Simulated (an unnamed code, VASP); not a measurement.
**P: VASP beside the unnamed code**

INCAR

```
SYSTEM = P
PREC     = Accurate       ! precision mode
ENCUT    = 520            ! plane-wave cutoff, eV
EDIFF    = 1E-8           ! SCF threshold, eV
ISMEAR   = -1             ! smearing method
SIGMA    = 0.05           ! smearing width, eV
LREAL    = Auto         
LASPH    = .True.         ! aspherical terms in the spheres
NELM     = 100            ! most SCF steps
ALGO     = Normal         ! electronic algorithm
ISIF     = 2              ! what is computed and relaxed
LWAVE    = .False.        ! write WAVECAR
LCHARG   = .False.        ! write CHGCAR
GGA      = PE             ! functional
LEFG     = .True.       
NBANDS   = 78             ! bands
KPAR     = 4
```

Contents of KPOINTS:

```
Automatic mesh
0
Gamma
  6 3 3
  0 0 0
```

The input POSCAR:

```
P
1.0
    5.5030000000      0.0000000000      0.0000000000
   -1.9932656975     10.7000881363      0.0000000000
   -1.8812344655     -1.2657911740     10.7880993283
P
24
Direct
    0.0741900000      0.0024700000      0.6780200000
    0.9258100000      0.9975300000      0.3219800000
    0.5915700000      0.1772200000      0.5292200000
    0.4084300000      0.8227800000      0.4707800000
    0.1626300000      0.0512300000      0.1893800000
    0.8373700000      0.9487700000      0.8106200000
    0.7777400000      0.3736000000      0.5550500000
    0.2222600000      0.6264000000      0.4449500000
    0.6880200000      0.3149000000      0.0264100000
    0.3119800000      0.6851000000      0.9735900000
    0.2403400000      0.0112600000      0.8718600000
    0.7596600000      0.9887400000      0.1281400000
    0.5150000000      0.3080800000      0.6715700000
    0.4850000000      0.6919200000      0.3284300000
    0.3783300000      0.3195600000      0.4775000000
    0.6216700000      0.6804400000      0.5225000000
    0.0656300000      0.3741600000      0.1352600000
    0.9343700000      0.6258400000      0.8647400000
    0.0121100000      0.1451800000      0.8134600000
    0.9878900000      0.8548200000      0.1865400000
    0.7937600000      0.4941900000      0.1424400000
    0.2062400000      0.5058100000      0.8575600000
    0.7501500000      0.3189300000      0.2260800000
    0.2498500000      0.6810700000      0.7739200000
```

Input for the unnamed code:

```yaml
crystal:
  lattice:
    - [5.503, 0.0, 0.0]
    - [-1.9932656975, 10.7000881363, 0.0]
    - [-1.8812344655, -1.265791174, 10.7880993283]
  atoms:
    - { symbol: P, position: [0.07419, 0.00247, 0.67802] }
    - { symbol: P, position: [0.92581, 0.99753, 0.32198] }
    - { symbol: P, position: [0.59157, 0.17722, 0.52922] }
    - { symbol: P, position: [0.40843, 0.82278, 0.47078] }
    - { symbol: P, position: [0.16263, 0.05123, 0.18938] }
    - { symbol: P, position: [0.83737, 0.94877, 0.81062] }
    - { symbol: P, position: [0.77774, 0.3736, 0.55505] }
    - { symbol: P, position: [0.22226, 0.6264, 0.44495] }
    - { symbol: P, position: [0.68802, 0.3149, 0.02641] }
    - { symbol: P, position: [0.31198, 0.6851, 0.97359] }
    - { symbol: P, position: [0.24034, 0.01126, 0.87186] }
    - { symbol: P, position: [0.75966, 0.98874, 0.12814] }
    - { symbol: P, position: [0.515, 0.30808, 0.67157] }
    - { symbol: P, position: [0.485, 0.69192, 0.32843] }
    - { symbol: P, position: [0.37833, 0.31956, 0.4775] }
    - { symbol: P, position: [0.62167, 0.68044, 0.5225] }
    - { symbol: P, position: [0.06563, 0.37416, 0.13526] }
    - { symbol: P, position: [0.93437, 0.62584, 0.86474] }
    - { symbol: P, position: [0.01211, 0.14518, 0.81346] }
    - { symbol: P, position: [0.98789, 0.85482, 0.18654] }
    - { symbol: P, position: [0.79376, 0.49419, 0.14244] }
    - { symbol: P, position: [0.20624, 0.50581, 0.85756] }
    - { symbol: P, position: [0.75015, 0.31893, 0.22608] }
    - { symbol: P, position: [0.24985, 0.68107, 0.77392] }
kpoints:
  mp_grid: { grid: [6, 3, 3] }
scf:
  occupations: { method: fermi_dirac, width: 0.05 }
hamiltonian:
  xc: pbe
  pseudopotentials: { kind: paw, frozen_core: stored }
output:
  forces: true
  stress: true
  populations: true
  efg: {}
```

Alike in both runs: task electric field gradients; functional PBE; k mesh 6 × 3 × 3; occupations fermi-dirac, width 0.05 eV; no spin polarisation.

|  | VASP | unnamed code |
| --- | --- | --- |
| version | VASP 6.6.1 | unnamed code |
| potentials or method | VASP PAW PBE potentials, release 64 (P) | plane-wave PAW, scalar-relativistic |
| plane-wave cutoff (eV) | 520 | 420 |
| valence electrons in the cell | 120 | 120 |

```csv
,VASP,unnamed code,unnamed code less VASP
gap on the k mesh at the Fermi level (eV),3.21,3.22,+0.009
pressure (GPa),3.4,3.8,+0.43
"traceless stress, the component that is largest in VASP (GPa)",-0.23,-0.23,-0.003
rms of the force components (eV/Å),0.528,0.620,+0.0923
size of Vzz on the site where it differs most (V/Å²),5.4,3.7,-1.67
```

Atom by atom the forces differ by 0.093 eV/Å (rms over components). The functional is the same, so the differences come from potentials, cutoffs and numerics.

Time and hardware:

|  | VASP | unnamed code |
| --- | --- | --- |
| wall time | not given | 44 s |
| run on | 4 cores (one MPI rank each) | 1 thread |
| processor | Intel Xeon Platinum 8259CL (Skylake/Cascade Lake) | AMD EPYC 9R45 (Zen 5) |
| launch command | `mpirun -np 4 vasp_std > vasp.out` | `dft run input.yaml --threads 1 --pin off --max-ram 3072MiB --backend cpu --events-out ev --progress --plain --runs-dir out` |

Each time is that of a single run on a shared host, so it is rough. A time includes anything else that the run computed. The unnamed code was a development build.
